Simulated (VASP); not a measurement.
# AlN (P6_3mc) in VASP: single point with PBEsol

Aim: the single point of AlN with PBEsol.

Program: VASP 6.6.1. These are calculated values, not measurements. Logs are shortened: lines on timing, memory, paths and dates and some standing lists are left out, and cuts for length are marked.

**The experiment to reproduce.**

“Self-assembly of well-separated AlN nanowires directly on sputtered metallic TiN films”, 2019, arxiv:1910.07391 quotes, for a bulk crystal of AlN at 10 K: band gap 6.034 eV (an exciton energy, a little under the gap).

The results are compared with them further down.

## (1) The cell of the first run

It takes space group P6_3mc (No. 186, hexagonal). Conventional cell: a = 3.114 Å, b = 3.114 Å, c = 4.983 Å, α = 90.00°, β = 90.00°, γ = 120.00°. Al (site symmetry 3m) has 4 N at 1.89 to 1.90 Å within 2.5 Å. Within 2.5 Å of N (site symmetry 3m) lie 4 Al at 1.89 to 1.90 Å.

## (2) Single point, PBEsol

Contents of INCAR:

```
PREC     = Accurate       # precision mode
ENCUT    = 600            # plane-wave cutoff, eV
EDIFF    = 1E-6           # SCF threshold, eV
ISMEAR   = 0              # smearing method
SIGMA    = 0.02           # smearing width, eV
LREAL    = F              # projectors in reciprocal space
LASPH    = T              # aspherical terms in the spheres
NELM     = 120            # most SCF steps
ALGO     = Normal         # electronic algorithm
ISIF     = 2              # what is computed and relaxed
LWAVE    = F              # write WAVECAR
LCHARG   = T              # write CHGCAR
GGA      = PS             # functional
LELF     = T              # ELF
LVHAR    = T            
NBANDS   = 16             # bands
GGA_COMPAT= F
```

Contents of KPOINTS:

```
regular mesh
0
Gamma
  18 18 9
```

Contents of POSCAR:

```
AlN
1.0
    3.1138145995      0.0000000000      0.0000000000
   -1.5569072997      2.6966425458      0.0000000000
    0.0000000000      0.0000000000      4.9833397897
Al N
2 2
Direct
    0.3333333333      0.6666666667     -0.0009977079
    0.6666666667      0.3333333333      0.4990022921
    0.3333333333      0.6666666667      0.3809977079
    0.6666666667      0.3333333333      0.8809977079
```

Potentials or basis: VASP PAW PBE potentials, release 64 (Al, N).

Started as:

```sh
> cat potpaw_PBE.64/Al/POTCAR potpaw_PBE.64/N/POTCAR > POTCAR
> mpirun -np 1 vasp_std > vasp.out
```

OUTCAR:

```text
PREC = Accurate
   ENCUT = 600
   EDIFF = 1E-6
   ISMEAR = 0
   LREAL = F
   LASPH = T
   NELM = 120
   ISIF = 2
   GGA = PS

 ion  position               nearest neighbor table
   1  0.333  0.667  0.999-   4 1.89   4 1.89   4 1.89   3 1.90   2 3.07   2 3.07   2 3.07   2 3.07
                             2 3.07   2 3.07
   2  0.667  0.333  0.499-   3 1.89   3 1.89   3 1.89   4 1.90   1 3.07   1 3.07   1 3.07   1 3.07
                             1 3.07   1 3.07
   3  0.333  0.667  0.381-   2 1.89   2 1.89   2 1.89   1 1.90
   4  0.667  0.333  0.881-   1 1.89   1 1.89   1 1.89   2 1.90

  LATTYP: Found a hexagonal cell.
 ALAT       =     3.1138145995
 C/A-ratio  =     1.6003970790

  Lattice vectors:

 A1 = (   3.1138145995,   0.0000000000,   0.0000000000)
 A2 = (  -1.5569072997,   2.6966425458,   0.0000000000)
 A3 = (   0.0000000000,   0.0000000000,   4.9833397897)

Analysis of symmetry for initial positions (statically):
=====================================================================
 Subroutine PRICEL returns:
 Original cell was already a primitive cell.

 Routine SETGRP: Setting up the symmetry group for a
 hexagonal supercell.

 Subroutine GETGRP returns: Found 12 space group operations
 (whereof  6 operations were pure point group operations)
 out of a pool of 24 trial point group operations.

The static configuration has the point symmetry C_3v.
 The point group associated with its full space group is C_6v.

Analysis of symmetry for dynamics (positions and initial velocities):
=====================================================================
 Subroutine PRICEL returns:
 Original cell was already a primitive cell.

 Routine SETGRP: Setting up the symmetry group for a
 hexagonal supercell.

 Subroutine GETGRP returns: Found 12 space group operations
 (whereof  6 operations were pure point group operations)
 out of a pool of 24 trial point group operations.

The dynamic configuration has the point symmetry C_3v.
 The point group associated with its full space group is C_6v.

 Subroutine INISYM returns: Found 12 space group operations
 (whereof  6 operations are pure point group operations),
 and found     1 'primitive' translations

----------------------------------------------------------------------------------------

                                     Primitive cell

[... 95 lines left out ...]
   LREAL  =      F    real-space projection
   EDIFFG = 0.1E-04   stopping-criterion for IOM
   NSW    =      0    number of steps for IOM
   IBRION =     -1    ionic relax: 0-MD 1-quasi-New 2-CG
   NFREE  =      0    steps in history (QN), initial steepest desc. (CG)
   ISIF   =      2    stress and relaxation
   ISYM   =      2    0-nonsym 1-usesym 2-fastsym
   POTIM  = 0.5000    time-step for ionic-motion
   TEBEG  =    0.0;   TEEND  =   0.0 temperature during run
   PSTRESS=    0.0 pullay stress
   NELECT =      16.0000    total number of electrons
   NUPDOWN=      -1.0000    fix difference up-down
   EMIN   =  10.00;   EMAX   =-10.00  energy-range for DOS
   EFERMI =   0.00;   METHOD = LEGACY
   ISMEAR =     0;   SIGMA  =   0.02  broadening in eV -4-tet -1-fermi 0-gaus
   EFERMI_NEDOS =   21; number of points for ismear=-14 and -15
   IALGO  =     38    algorithm
   IMIX   =      4    mixing-type and parameters
     AMIX     =   0.40;   BMIX     =  1.00
     AMIX_MAG =   1.60;   BMIX_MAG =  1.00
  volume/ion in A,a.u.               =      10.46        70.59
  Fermi-wavevector in a.u.,A,eV,Ry     =   1.188236  2.245440 19.210123  1.411904
  Thomas-Fermi vector in A             =   2.324370
   LORBIT       =      0    0 simple, 1 ext, 2 COOP (PROOUT), +10 PAW based schemes
   GGA     = PS    functional components
   LHFCALC =     F    Hartree Fock is set to
   AEXX    =    0.0000 exact exchange contribution
   IVDW    =     0    specifies the selected vdW correction
   LEPSILON=     F    determine dielectric tensor
   LRPA    =     F    only Hartree local field effects (RPA)
 non-spin polarized calculation
 Gauss-broadening in eV      SIGMA  =   0.02
  energy-cutoff  :      600.00
  volume of cell :       41.84
 maximum number of plane-waves:      1418
 NGX is ok and might be reduce to    28

 number of electron      15.9999999 magnetization

 Free energy of the ion-electron system (eV)
  ---------------------------------------------------
  ext. energy  EPLUGINS =         0.00000000
  ---------------------------------------------------
  free energy    TOTEN  =       -31.31573108 eV

  energy without entropy =      -31.31573108  energy(sigma->0) =      -31.31573108

 E-fermi :   6.1914     XC(G=0): -11.0997

 val. band max:        6.0517051454   @ k =   0.0000   0.0000   0.0000
 cond. band min:      10.1624642938   @ k =   0.0000   0.0000   0.0000
 fundamental gap:      4.1107591484
 Fermi energy:         6.1913724902

 k-point     1 :       0.0000    0.0000    0.0000
  band No.  band energies     occupation
      1      -9.1112      2.00000
      2      -6.9311      2.00000
      3       0.0005      2.00000
      4       5.1727      2.00000
      5       5.1727      2.00000
      6       5.8271      2.00000
[... 433 lines left out ...]
      3       0.7754      2.00000
      4       2.0161      2.00000
      5       2.5875      2.00000
      6       3.5145      2.00000
[... 8 lines left out ...]
     15      18.6230      0.00000
     16      20.9058      0.00000

 [... further k-points ...]

------------------------ aborting loop because EDIFF is reached ----------------------------------------

  FORCE on cell =-STRESS in cart. coord.  units (eV):
  Direction    XX          YY          ZZ          XY          YZ          ZX
  --------------------------------------------------------------------------------------
  -------------------------------------------------------------------------------------
  Total       -0.0518906     -0.0518906     -0.0466510     -0.0000000      0.0000000      0.0000000
  in kB       -1.9868397     -1.9868397     -1.7862189     -0.0000000      0.0000000      0.0000000
  external PRESSURE =      -1.9199661 kB  Pullay stress =       0.0000000 kB

 VOLUME and BASIS-vectors are now :
 -----------------------------------------------------------------------------
  energy-cutoff  :      600.00
  volume of cell :       41.84
      direct lattice vectors                 reciprocal lattice vectors
     3.113814599  0.000000000  0.000000000     0.321149499  0.185415750  0.000000000
    -1.556907300  2.696642546  0.000000000     0.000000000  0.370831500  0.000000000
     0.000000000  0.000000000  4.983339790     0.000000000  0.000000000  0.200668636

 POSITION                                       TOTAL-FORCE (eV/Angst)
 -----------------------------------------------------------------------------------
     -0.00000      1.79776      4.97837         0.000000      0.000000     -0.000292
      1.55691      0.89888      2.48670         0.000000     -0.000000     -0.000292
     -0.00000      1.79776      1.89864         0.000000     -0.000000      0.000292
      1.55691      0.89888      4.39031        -0.000000      0.000000      0.000292
 -----------------------------------------------------------------------------------
    total drift:                               -0.000000      0.000000      0.000551

  FREE ENERGIE OF THE ION-ELECTRON SYSTEM (eV)
  ---------------------------------------------------
  free  energy   TOTEN  =       -31.3157310754 eV

  energy  without entropy=      -31.3157310754  energy(sigma->0) =      -31.31573108
```

OSZICAR:

```text
N       E                     dE             d eps       ncg     rms          rms(c)
DAV:   1     0.463811820574E+02    0.46381E+02   -0.79073E+03  5920   0.100E+03
DAV:   2    -0.317737019932E+02   -0.78155E+02   -0.71149E+02  8224   0.208E+02
DAV:   3    -0.357366694099E+02   -0.39630E+01   -0.39493E+01  7584   0.494E+01
DAV:   4    -0.357618071244E+02   -0.25138E-01   -0.25136E-01  7344   0.421E+00
DAV:   5    -0.357621227604E+02   -0.31564E-03   -0.31563E-03  7776   0.472E-01    0.117E+01
DAV:   6    -0.313631422009E+02    0.43990E+01   -0.95461E+00  7392   0.234E+01    0.414E+00
DAV:   7    -0.313532120424E+02    0.99302E-02   -0.65644E-01  6440   0.569E+00    0.287E+00
DAV:   8    -0.313204256395E+02    0.32786E-01   -0.73093E-02  7016   0.243E+00    0.582E-01
DAV:   9    -0.313154473556E+02    0.49783E-02   -0.12577E-02  8072   0.874E-01    0.248E-01
DAV:  10    -0.313158188048E+02   -0.37145E-03   -0.15378E-03  6664   0.255E-01    0.155E-01
DAV:  11    -0.313157316710E+02    0.87134E-04   -0.14371E-04  7272   0.916E-02    0.332E-02
DAV:  12    -0.313157310754E+02    0.59558E-06   -0.68896E-06  7104   0.222E-02
   1 F= -.31315731E+02 E0= -.31315731E+02  d E =-.256014E-26
```

It took 5.4 min on 1 thread of AMD EPYC, shared host; peak memory 0.23 GiB.

Results:

| Property | Result |
| --- | --- |
| Free energy | -31.3157 eV |
| Pressure | -0.2 GPa |
| Band gap on the k mesh | 4.11 eV |

Levels at points of the mesh, in eV from the valence-band top:
| k point | band 4 | band 5 | band 6 | band 7 | band 8 | band 9 | band 10 | band 11 | band 12 | band 13 |
| --- | --- | --- | --- | --- | --- | --- | --- | --- | --- | --- |
| (0.00, 0.00, 0.00) | -0.88 | -0.88 | -0.22 | -0.22 | 0.00 | 4.11 | 6.55 | 10.49 | 11.02 | 11.02 |
| (0.50, 0.00, 0.00) | -4.20 | -3.38 | -2.12 | -1.81 | -0.70 | 5.66 | 5.67 | 8.07 | 10.15 | 10.78 |

Caveat: the PAW data sets were made with another functional, which shifts forces and pressure a little.

## (3) How close it comes

Step 2. Measured gap of AlN: 6.034 eV (an exciton energy, a little under the gap; 10 K; quoted in “Self-assembly of well-separated AlN nanowires directly on sputtered metallic TiN films”, 2019, arxiv:1910.07391). This calculation gives 4.11 eV (-1.92 eV). 2 values of this kind are on record (6.034 to 6.0343 eV); this one was drawn at random. The value is that of PBEsol on a finite k mesh, which can miss the band edges, without temperature or zero-point motion. Semilocal functionals fall short of measured gaps as a rule.
